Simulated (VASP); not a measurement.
# RaTe (P-6m2) in VASP: notebook

The runs below take RaTe through single point, with PBEsol.

Everything below comes from runs of VASP 6.6.1. Logs are shortened: lines on timing, memory, paths and dates and some standing lists are left out, and cuts for length are marked.

**1. The cell of the first run**

The structure is hexagonal, space group P-6m2 (No. 187). The conventional cell has a = 4.889 Å, b = 4.889 Å, c = 4.471 Å, α = 90.00°, β = 90.00°, γ = 120.00°. Within 4.7 Å of Ra (site symmetry -6m2) lie 6 Te at 3.60 Å and 2 Ra at 4.47 Å. Te (site symmetry -6m2) has 6 Ra at 3.60 Å and 2 Te at 4.47 Å within 4.7 Å.

**2. Single point, PBEsol (46.28 Å³/atom)**

Contents of INCAR:

```
PREC     = Accurate       # precision mode
ENCUT    = 500            # plane-wave cutoff, eV
EDIFF    = 1E-6           # SCF threshold, eV
ISMEAR   = 0              # smearing method
SIGMA    = 0.05           # smearing width, eV
LREAL    = F              # projectors in reciprocal space
LASPH    = T              # aspherical terms in the spheres
NELM     = 120            # most SCF steps
ALGO     = Normal         # electronic algorithm
ISIF     = 2              # what is computed and relaxed
LWAVE    = F              # write WAVECAR
LCHARG   = F              # write CHGCAR
GGA      = PS             # functional
NBANDS   = 15             # bands
GGA_COMPAT= F
```

Contents of KPOINTS:

```
Automatic mesh
0
Gamma
  4 4 4
```

Contents of POSCAR:

```
RaTe
1.0
    4.8893358684      0.0000000000      0.0000000000
   -2.4446679342      4.2342890697      0.0000000000
    0.0000000000      0.0000000000      4.4712626813
Ra Te
1 1
Direct
    0.0000000000      0.0000000000      0.0000000000
    0.6666666667      0.3333333333      0.5000000000
```

Potentials or basis: VASP PAW PBE potentials, release 64 (Ra_sv, Te).

Launch:

```bash
$ cat potpaw_PBE.64/Ra_sv/POTCAR potpaw_PBE.64/Te/POTCAR > POTCAR
$ mpirun -np 1 vasp_std > vasp.out
```

OUTCAR:

```text
PREC = Accurate
   ENCUT = 500
   EDIFF = 1E-6
   ISMEAR = 0
   LREAL = F
   LASPH = T
   NELM = 120
   ISIF = 2
   GGA = PS

 ion  position               nearest neighbor table
   1  0.000  0.000  0.000-   2 3.60   2 3.60   2 3.60   2 3.60   2 3.60   2 3.60
   2  0.667  0.333  0.500-   1 3.60   1 3.60   1 3.60   1 3.60   1 3.60   1 3.60

  LATTYP: Found a hexagonal cell.
 ALAT       =     4.8893358684
 C/A-ratio  =     0.9144928476

  Lattice vectors:

 A1 = (   4.8893358684,   0.0000000000,   0.0000000000)
 A2 = (  -2.4446679342,   4.2342890697,   0.0000000000)
 A3 = (   0.0000000000,   0.0000000000,   4.4712626813)

Analysis of symmetry for initial positions (statically):
=====================================================================
 Subroutine PRICEL returns:
 Original cell was already a primitive cell.

 Routine SETGRP: Setting up the symmetry group for a
 hexagonal supercell.

 Subroutine GETGRP returns: Found 12 space group operations
 (whereof 12 operations were pure point group operations)
 out of a pool of 24 trial point group operations.

The static configuration has the point symmetry D_3h.

Analysis of symmetry for dynamics (positions and initial velocities):
=====================================================================
 Subroutine PRICEL returns:
 Original cell was already a primitive cell.

 Routine SETGRP: Setting up the symmetry group for a
 hexagonal supercell.

 Subroutine GETGRP returns: Found 12 space group operations
 (whereof 12 operations were pure point group operations)
 out of a pool of 24 trial point group operations.

The dynamic configuration has the point symmetry D_3h.

 Subroutine INISYM returns: Found 12 space group operations
 (whereof 12 operations are pure point group operations),
 and found     1 'primitive' translations

----------------------------------------------------------------------------------------

                                     Primitive cell

  volume of cell :      92.5679

  direct lattice vectors                    reciprocal lattice vectors
     4.889335868  0.000000000  0.000000000     0.204526755  0.118083577  0.000000000
    -2.444667934  4.234289070  0.000000000     0.000000000  0.236167154  0.000000000
     0.000000000  0.000000000  4.471262681     0.000000000  0.000000000  0.223650470

  length of vectors
     4.889335868  4.889335868  4.471262681     0.236167154  0.236167154  0.223650470

  position of ions in fractional coordinates (direct lattice)
     0.000000000  0.000000000  0.000000000
     0.666666667  0.333333333  0.500000000

  ion indices of the primitive-cell ions
   primitive index   ion index
                 1           1
                 2           2

----------------------------------------------------------------------------------------

 KPOINTS: Automatic mesh

Automatic generation of k-mesh.
 Grid dimensions read from file:
 generate k-points for:    4    4    4

 Generating k-lattice:

  Cartesian coordinates                     Fractional coordinates (reciprocal lattice)
     0.051131689  0.029520894  0.000000000     0.250000000 -0.000000000  0.000000000
     0.000000000  0.059041789  0.000000000     0.000000000  0.250000000  0.000000000
     0.000000000  0.000000000  0.055912617     0.000000000  0.000000000  0.250000000

  Length of vectors
     0.059041789  0.059041789  0.055912617

  Shift w.r.t. Gamma in fractional coordinates (k-lattice)
     0.000000000  0.000000000  0.000000000

 Subroutine IBZKPT returns following result:
 ===========================================

 Found     12 irreducible k-points:

 Following reciprocal coordinates:
            Coordinates               Weight
  0.000000  0.000000  0.000000      1.000000
  0.250000 -0.000000  0.000000      6.000000
  0.500000 -0.000000  0.000000      3.000000
  0.250000  0.250000  0.000000      6.000000
  0.000000  0.000000  0.250000      2.000000
  0.250000 -0.000000  0.250000     12.000000
  0.500000 -0.000000  0.250000      6.000000
  0.250000  0.250000  0.250000     12.000000
  0.000000  0.000000  0.500000      1.000000
  0.250000 -0.000000  0.500000      6.000000
  0.500000 -0.000000  0.500000      3.000000
  0.250000  0.250000  0.500000      6.000000
   k-points           NKPTS =     12   k-points in BZ     NKDIM =     12   number of bands    NBANDS=     15
   number of dos      NEDOS =    301   number of ions     NIONS =      2
   total plane-waves  NPLWV =  46656
   dimension x,y,z NGX =    36 NGY =   36 NGZ =   36
   dimension x,y,z NGXF=    72 NGYF=   72 NGZF=   72
   ions per type =               1   1
   NGX,Y,Z   is equivalent  to a cutoff of  12.24, 12.24, 13.39 a.u.
   NGXF,Y,Z  is equivalent  to a cutoff of  24.48, 24.48, 26.77 a.u.
 SYSTEM =  unknown system
   PREC   = accura    normal or accurate (medium, high low for compatibility)
   ISTART =      0    job   : 0-new  1-cont  2-samecut
   ICHARG =      2    charge: 1-file 2-atom 10-const
   ISPIN  =      1    spin polarized calculation?
   LNONCOLLINEAR =      F non collinear calculations
   LSORBIT =      F    spin-orbit coupling
   LASPH  =      T    aspherical Exc in radial PAW
   ENCUT  =  500.0 eV  36.75 Ry    6.06 a.u.   8.91  8.91  8.15*2*pi/ulx,y,z
   NELM   =    120;   NELMIN=  2; NELMDL= -5     # of ELM steps
   EDIFF  = 0.1E-05   stopping-criterion for ELM
   LREAL  =      F    real-space projection
   EDIFFG = 0.1E-04   stopping-criterion for IOM
   NSW    =      0    number of steps for IOM
   IBRION =     -1    ionic relax: 0-MD 1-quasi-New 2-CG
   NFREE  =      0    steps in history (QN), initial steepest desc. (CG)
   ISIF   =      2    stress and relaxation
   ISYM   =      2    0-nonsym 1-usesym 2-fastsym
   POTIM  = 0.5000    time-step for ionic-motion
   TEBEG  =    0.0;   TEEND  =   0.0 temperature during run
   PSTRESS=    0.0 pullay stress
   NELECT =      16.0000    total number of electrons
   NUPDOWN=      -1.0000    fix difference up-down
   EMIN   =  10.00;   EMAX   =-10.00  energy-range for DOS
[... 5 lines left out ...]
     AMIX     =   0.40;   BMIX     =  1.00
     AMIX_MAG =   1.60;   BMIX_MAG =  1.00
  volume/ion in A,a.u.               =      46.28       312.34
  Fermi-wavevector in a.u.,A,eV,Ry     =   0.911930  1.723297 11.314817  0.831616
  Thomas-Fermi vector in A             =   2.036266
   LORBIT       =      0    0 simple, 1 ext, 2 COOP (PROOUT), +10 PAW based schemes
   GGA     = PS    functional components
   LHFCALC =     F    Hartree Fock is set to
   AEXX    =    0.0000 exact exchange contribution
   IVDW    =     0    specifies the selected vdW correction
   LEPSILON=     F    determine dielectric tensor
   LRPA    =     F    only Hartree local field effects (RPA)
 non-spin polarized calculation
 Gauss-broadening in eV      SIGMA  =   0.05
  energy-cutoff  :      500.00
  volume of cell :       92.57
 maximum number of plane-waves:      2368
 NGX is ok and might be reduce to    36
   NGX = 17   NGY = 17   NGZ = 17

 number of electron      15.9999998 magnetization

 Free energy of the ion-electron system (eV)
  ---------------------------------------------------
  ext. energy  EPLUGINS =         0.00000000
  ---------------------------------------------------
  free energy    TOTEN  =        -8.19225686 eV

  energy without entropy =       -8.19225686  energy(sigma->0) =       -8.19225686

 E-fermi :   3.3590     XC(G=0):  -8.3724

 val. band max:        3.0369884857   @ k =   0.0000   0.0000   0.0000
 cond. band min:       4.5015557804   @ k =   0.0000   0.0000   0.0000
 fundamental gap:      1.4645672948
 Fermi energy:         3.3589840846

 k-point     1 :       0.0000    0.0000    0.0000
  band No.  band energies     occupation
      1     -26.2745      2.00000
      2      -7.9609      2.00000
      3      -7.9609      2.00000
      4      -7.8576      2.00000
      5      -6.7147      2.00000
      6       2.3177      2.00000
      7       2.3177      2.00000
      8       3.0370      2.00000
      9       4.5016      0.00000
     10       4.9262      0.00000
     11       7.7265      0.00000
     12       7.7265      0.00000
     13       8.5139      0.00000
     14       8.5139      0.00000
     15       9.1268      0.00000

 k-point     2 :       0.2500   -0.0000    0.0000
  band No.  band energies     occupation
      1     -26.2702      2.00000
      2      -8.3397      2.00000
      3      -8.0030      2.00000
      4      -7.8277      2.00000
      5      -6.2589      2.00000
      6       1.3301      2.00000
      7       2.4502      2.00000
      8       2.7275      2.00000
      9       4.9927      0.00000
     10       6.2711      0.00000
     11       6.9380      0.00000
     12       7.9387      0.00000
     13       8.1818      0.00000
     14       8.6602      0.00000
     15      10.0295      0.00000

 k-point     3 :       0.5000   -0.0000    0.0000
  band No.  band energies     occupation
      1     -26.2658      2.00000
      2      -8.5993      2.00000
      3      -8.0443      2.00000
      4      -7.7972      2.00000
      5      -5.9175      2.00000
      6       0.7622      2.00000
      7       2.4595      2.00000
      8       2.5614      2.00000
      9       4.7515      0.00000
     10       7.5696      0.00000
     11       7.9366      0.00000
     12       8.0017      0.00000
     13       8.3978      0.00000
     14       8.8306      0.00000
     15       8.9359      0.00000
[... 127 lines left out ...]
 k-point    11 :       0.5000   -0.0000    0.5000
  band No.  band energies     occupation
      1     -26.2524      2.00000
      2      -8.3184      2.00000
      3      -8.2155      2.00000
      4      -7.9666      2.00000
      5      -6.2533      2.00000
      6       1.3046      2.00000
      7       1.7368      2.00000
      8       1.8847      2.00000
      9       5.6207      0.00000
     10       7.1536      0.00000
     11       8.8448      0.00000
     12       8.8975      0.00000
     13       9.6845      0.00000
     14       9.7133      0.00000
     15      10.1850      0.00000

 k-point    12 :       0.2500    0.2500    0.5000
  band No.  band energies     occupation
      1     -26.2524      2.00000
      2      -8.3202      2.00000
      3      -8.1611      2.00000
      4      -8.0258      2.00000
      5      -6.2469      2.00000
      6       1.2651      2.00000
      7       1.3667      2.00000
      8       2.4498      2.00000
      9       5.5919      0.00000
     10       7.3090      0.00000
     11       7.9086      0.00000
     12       8.9344      0.00000
     13       9.0281      0.00000
     14      10.2821      0.00000
     15      10.4241      0.00000

------------------------ aborting loop because EDIFF is reached ----------------------------------------

  FORCE on cell =-STRESS in cart. coord.  units (eV):
  Direction    XX          YY          ZZ          XY          YZ          ZX
  --------------------------------------------------------------------------------------
  -------------------------------------------------------------------------------------
  Total       -0.3333536     -0.3333536     -0.2735124      0.0000000     -0.0000000      0.0000000
  in kB       -5.7697260     -5.7697260     -4.7339877      0.0000000     -0.0000000      0.0000000
  external PRESSURE =      -5.4244799 kB  Pullay stress =       0.0000000 kB

 VOLUME and BASIS-vectors are now :
 -----------------------------------------------------------------------------
  energy-cutoff  :      500.00
  volume of cell :       92.57
      direct lattice vectors                 reciprocal lattice vectors
     4.889335868  0.000000000  0.000000000     0.204526755  0.118083577  0.000000000
    -2.444667934  4.234289070  0.000000000     0.000000000  0.236167154  0.000000000
     0.000000000  0.000000000  4.471262681     0.000000000  0.000000000  0.223650470

 POSITION                                       TOTAL-FORCE (eV/Angst)
 -----------------------------------------------------------------------------------
      0.00000      0.00000      0.00000         0.000000     -0.000000      0.000000
      2.44467      1.41143      2.23563        -0.000000      0.000000      0.000000
 -----------------------------------------------------------------------------------
    total drift:                               -0.000000      0.000000     -0.000000

  FREE ENERGIE OF THE ION-ELECTRON SYSTEM (eV)
  ---------------------------------------------------
  free  energy   TOTEN  =        -8.1922568633 eV

  energy  without entropy=       -8.1922568633  energy(sigma->0) =       -8.19225686
```

It took 18 s on 1 thread of Intel Xeon 8259CL, shared host; peak memory 0.21 GiB.

What came out:

- Free energy: -8.1923 eV
- Pressure: -0.5 GPa
- Band gap on the k mesh: 1.46 eV

Stress tensor (GPa, compression positive):
```
-0.58  0.00  0.00
 0.00 -0.58  0.00
 0.00  0.00 -0.47
```

Caveat: the PAW data sets were made with another functional, which shifts forces and pressure a little; spin-orbit coupling is left out, which moves the levels of the heavy elements. A k mesh can miss the band edges.

**3. Single point, PBEsol (45.29 Å³/atom)**

This run uses another cell than the first one, of 45.29 Å³/atom.

Contents of INCAR:

```
PREC     = Accurate       # precision mode
ENCUT    = 500            # plane-wave cutoff, eV
EDIFF    = 1E-6           # SCF threshold, eV
ISMEAR   = 0              # smearing method
SIGMA    = 0.05           # smearing width, eV
LREAL    = False          # projectors in reciprocal space
LASPH    = True           # aspherical terms in the spheres
NELM     = 120            # most SCF steps
ALGO     = Normal         # electronic algorithm
ISIF     = 2              # what is computed and relaxed
LWAVE    = False          # write WAVECAR
LCHARG   = False          # write CHGCAR
GGA      = PS             # functional
NBANDS   = 15             # bands
GGA_COMPAT= False
```

KPOINTS is that of step 2.

Contents of POSCAR:

```
RaTe
1.0
    4.8458407216      0.0000000000      0.0000000000
   -2.4229203608      4.1966211676      0.0000000000
    0.0000000000      0.0000000000      4.4541492345
Ra Te
1 1
Direct
    0.0000000000      0.0000000000      0.0000000000
    0.6666666667      0.3333333333      0.5000000000
```

Potentials or basis: VASP PAW PBE potentials, release 64 (Ra_sv, Te).

Launch:

```bash
$ cat potpaw_PBE.64/Ra_sv/POTCAR potpaw_PBE.64/Te/POTCAR > POTCAR
$ mpirun -np 1 vasp_std > vasp.out
```

Wall time 19 s (1 thread of Intel Xeon 8259CL, shared host); peak memory 0.21 GiB.

It converged, with:

```yaml
Free_energy: -8.1955 eV
Pressure: 0.0 GPa
Band_gap_on_the_k_mesh: 1.44 eV
```

Levels at points of the mesh, in eV from the valence-band top:
```tsv
k point	band 5	band 6	band 7	band 8	band 9	band 10	band 11	band 12
(0.00, 0.00, 0.00)	-9.79	-0.72	-0.72	0.00	1.44	1.94	4.73	4.73
(0.50, 0.00, 0.00)	-8.93	-2.32	-0.62	-0.46	1.69	4.60	4.93	5.06
(0.00, 0.00, 0.50)	-8.64	-2.79	-0.59	-0.59	3.27	3.27	3.98	3.98
(0.50, 0.00, 0.50)	-9.31	-1.75	-1.32	-1.18	2.60	4.17	5.93	5.95
```

Caveat: the PAW data sets were made with another functional, which shifts forces and pressure a little; spin-orbit coupling is left out, which moves the levels of the heavy elements. A k mesh can miss the band edges.

**4. Single point, PBEsol (48.72 Å³/atom)**

This run uses another cell than the first one, of 48.72 Å³/atom.

Contents of INCAR:

```
PREC = Accurate
ENCUT = 500
EDIFF = 1E-6
ISMEAR = 0
SIGMA = 0.05
LREAL = False
LASPH = True
NELM = 120
ALGO = Normal
ISIF = 2
LWAVE = False
LCHARG = True
GGA = PS
LELF = True
LVHAR = True
NBANDS = 15
GGA_COMPAT = False
```

Contents of KPOINTS:

```
regular mesh
0
Gamma
  4 4 4
```

Contents of POSCAR:

```
RaTe
1.0
    4.9984712579      0.0000000000      0.0000000000
   -2.4992356290      4.3288030894      0.0000000000
    0.0000000000      0.0000000000      4.5033108366
Ra Te
1 1
Direct
    0.0000000000      0.0000000000      0.0000000000
    0.6666666667      0.3333333333      0.5000000000
```

Launch:

```bash
$ cat potpaw_PBE.64/Ra_sv/POTCAR potpaw_PBE.64/Te/POTCAR > POTCAR
$ mpirun -np 1 vasp_std > vasp.out
```

Wall time 25 s (1 thread of Intel Xeon 8259CL, shared host); peak memory 0.22 GiB.

It converged, with:

```
Free energy            : -8.1563 eV
Pressure               : -1.7 GPa
Band gap on the k mesh : 1.47 eV
```

Stress tensor (GPa, compression positive):
```
-1.83  0.00  0.00
 0.00 -1.83  0.00
 0.00  0.00 -1.40
```

Levels at points of the mesh, in eV from the valence-band top:
| k point | band 4 | band 5 | band 6 | band 7 | band 8 | band 9 | band 10 | band 11 | band 12 | band 13 |
| --- | --- | --- | --- | --- | --- | --- | --- | --- | --- | --- |
| (0.00, 0.00, 0.00) | -11.02 | -9.67 | -0.74 | -0.74 | 0.00 | 1.47 | 1.78 | 4.58 | 4.58 | 5.34 |
| (0.50, 0.00, 0.00) | -10.98 | -9.02 | -2.20 | -0.53 | -0.49 | 1.75 | 4.37 | 4.72 | 4.82 | 5.30 |
| (0.00, 0.00, 0.50) | -11.08 | -8.79 | -2.62 | -0.60 | -0.60 | 3.23 | 3.23 | 3.84 | 3.84 | 4.11 |
| (0.50, 0.00, 0.50) | -11.13 | -9.26 | -1.70 | -1.26 | -1.12 | 2.53 | 3.96 | 5.51 | 5.63 | 6.32 |

Caveat: the PAW data sets were made with another functional, which shifts forces and pressure a little; spin-orbit coupling is left out, which moves the levels of the heavy elements.

**5. Single point, PBEsol (51.28 Å³/atom)**

This run uses another cell than the first one, of 51.28 Å³/atom.

Contents of INCAR:

```
  ALGO = Normal
  EDIFF = 1E-6
  ENCUT = 500
  GGA = PS
  GGA_COMPAT = False
  ISIF = 2
  ISMEAR = 0
  LASPH = True
  LCHARG = False
  LREAL = False
  LWAVE = False
  NBANDS = 15
  NELM = 120
  PREC = Accurate
  SIGMA = 0.05
```

Contents of KPOINTS:

```
k-points
0
Gamma
  4 4 4
```

Contents of POSCAR:

```
RaTe
1.0
    5.0846687360      0.0000000000      0.0000000000
   -2.5423343680      4.4034522952      0.0000000000
    0.0000000000      0.0000000000      4.5809693880
Ra Te
1 1
Direct
    0.0000000000      0.0000000000      0.0000000000
    0.6666666667      0.3333333333      0.5000000000
```

Launch:

```bash
$ cat potpaw_PBE.64/Ra_sv/POTCAR potpaw_PBE.64/Te/POTCAR > POTCAR
$ mpirun -np 1 vasp_std > vasp.out
```

It took 38 s on 1 thread of Intel Xeon 8259CL, shared host; peak memory 0.24 GiB.

Results (log left out):

| Quantity | Value |
| --- | --- |
| Free energy | -8.0867 eV |
| Pressure | -2.6 GPa |
| Band gap on the k mesh | 1.40 eV |

Stress tensor (GPa, compression positive):
```
-2.67  0.00  0.00
 0.00 -2.67  0.00
 0.00  0.00 -2.56
```

Levels at points of the mesh, in eV from the valence-band top:
```
           k point  band 4  band 5  band 6  band 7  band 8  band 9  band 10  band 11  band 12  band 13
(0.00, 0.00, 0.00)  -11.11   -9.54   -0.66   -0.66    0.00    1.40     1.83     4.51     4.51     5.23
(0.50, 0.00, 0.00)  -11.08   -9.02   -2.06   -0.49   -0.43    1.83     4.19     4.62     4.74     5.22
(0.00, 0.00, 0.50)  -11.18   -8.82   -2.45   -0.52   -0.52    3.24     3.24     3.84     3.84     4.03
(0.50, 0.00, 0.50)  -11.22   -9.19   -1.60   -1.18   -1.00    2.50     3.88     5.31     5.50     6.12
```

Caveat: the PAW data sets were made with another functional, which shifts forces and pressure a little; spin-orbit coupling is left out, which moves the levels of the heavy elements.

[end of part 1 of 2]
